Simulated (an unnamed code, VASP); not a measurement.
One calculation of CoO, two programs

File INCAR:

```
SYSTEM = CoO
PREC     = Accurate       ! precision mode
ENCUT    = 600            ! plane-wave cutoff, eV
EDIFF    = 1E-7           ! SCF threshold, eV
ISMEAR   = 0              ! smearing method
SIGMA    = 0.1            ! smearing width, eV
LREAL    = .False.        ! projectors in reciprocal space
LASPH    = .True.         ! aspherical terms in the spheres
NELM     = 120            ! most SCF steps
ALGO     = Normal         ! electronic algorithm
ISIF     = 3              ! what is computed and relaxed
LWAVE    = .False.        ! write WAVECAR
LCHARG   = .False.        ! write CHGCAR
GGA      = PE             ! functional
IBRION   = 2              ! ionic algorithm
NSW      = 80             ! ionic steps
EDIFFG   = -0.01          ! ionic threshold
GGA_COMPAT= .False.      
NELMIN   = 4
```

Contents of KPOINTS:

```
regular mesh
0
Gamma
  18 18 18
  0 0 0
```

The input POSCAR:

```
CoO
1.0
    1.5054695445      0.8691832468      2.4399269062
   -1.5054695445      0.8691832468      2.4399269062
    0.0000000000     -1.7383664936      2.4399269062
Co O
1 1
Direct
    0.0000000000      0.0000000000      0.0000000000
    0.5000000000      0.5000000000      0.5000000000
```

Input for the unnamed code:

```yaml
crystal:
  lattice:
    - [1.5054695445, 0.8691832468, 2.4399269062]
    - [-1.5054695445, 0.8691832468, 2.4399269062]
    - [0.0, -1.7383664936, 2.4399269062]
  atoms:
    - { symbol: Co, position: [0.0, 0.0, 0.0] }
    - { symbol: O, position: [0.5, 0.5, 0.5] }
basis:
  ecutwfc: 420
kpoints:
  mp_grid: { grid: [18, 18, 18] }
hamiltonian:
  xc: pbe
scf:
  occupations: { method: gaussian, width: 0.1 }
  lower_state_search: "off"
output:
  forces: true
  stress: true
  eigenvalues: true
relax:
  adjacent_minimum: "off"
  f_tol: 0.01
  max_steps: 60
  cell: { stress_tol: 0.05 }
```

Alike in both runs: task relaxation of cell and atoms; functional PBE; k mesh 18 × 18 × 18; occupations gaussian, width 0.1 eV; no spin polarisation.

|  | VASP | unnamed code |
| --- | --- | --- |
| version | VASP 6.6.1 | unnamed code |
| potentials or method | VASP PAW PBE potentials, release 64 (Co, O) | scalar-relativistic, plane waves, PAW |
| plane-wave cutoff (eV) | 600 | 420 |
| valence electrons in the cell | 15 | 23 |

```csv
,VASP,unnamed code,unnamed code less VASP
"gap on the k mesh at the Fermi level, each at its own relaxed structure (eV)",none,none,-
relaxed volume (Å³/atom),8.62,8.63,+0.012
relaxed length of the cell vector where the two differ most in proportion (Å),2.899,2.901,+0.0016
```

A gap of «none» marks a metal or a gap that the smearing closes. VASP's potentials hold 15 valence electrons a cell and the unnamed code's 23, so a difference there can come from the potentials and not from the codes.

Cost of the runs:

- unnamed code: 65 s of wall time on 1 thread of an Intel Xeon Platinum 8488C (Sapphire Rapids), started by `dft run input.yaml --threads 1 --pin off --max-ram 2560MiB --backend cpu --events-out ev --progress --plain --runs-dir out`.

Each time is that of a single run on a shared host, so it is rough. The unnamed code's time covers its whole relaxation, of 9 steps. The unnamed code was a development build.
